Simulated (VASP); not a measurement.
Pt:

```
CELL_PARAMETERS angstrom
0.00000 2.00335 2.00335
2.00335 0.00000 2.00335
2.00335 2.00335 0.00000
ATOMIC_POSITIONS crystal
Pt 0.00000 0.00000 0.00000
```

```yaml
Program: VASP 6.6.1
Task: relaxation of cell and atoms
Functional: PBE
Potentials_or_basis: VASP PAW PBE potentials, release 64 (Pt)
Cutoff: 500 eV
k_mesh: 18 × 18 × 18
Occupations: gaussian, width 0.1 eV
Spin: no spin polarisation
```

At the start: pressure -6.8 GPa; volume 16.08 Å³/atom.

Where does the relaxation end?

Over 4 steps the energy falls by 10.2 meV/atom and the volume is 15.61 Å³/atom (-2.9 %); space group Fm-3m (No. 225, to 0.1 Å) before and after.

The path:
| step | energy change (eV) | largest force (eV/Å) | pressure (GPa) | volume (Å³) |
| --- | --- | --- | --- | --- |
| 1 | 0.0000 | 0.0000 | -6.76 | 16.08 |
| 2 | 0.0549 | 0.0000 | 21.25 | 14.55 |
| 3 | -0.0102 | 0.0000 | -0.18 | 15.62 |
| 4 | -0.0102 | 0.0000 | -0.02 | 15.61 |

Final structure:
```xyz
1
Lattice="0.0000 1.9838 1.9838 1.9838 0.0000 1.9838 1.9838 1.9838 0.0000" Properties=species:S:1:pos:R:3 pbc="T T T"
Pt    1.9838    0.0000    1.9838
```

Time and hardware: the PBE cell relaxation behind this needed 30 s (wall time) on one MPI rank of Intel Xeon 8481C. The command was `mpirun -np 1 vasp_std > vasp.out`. The host was shared with other jobs.
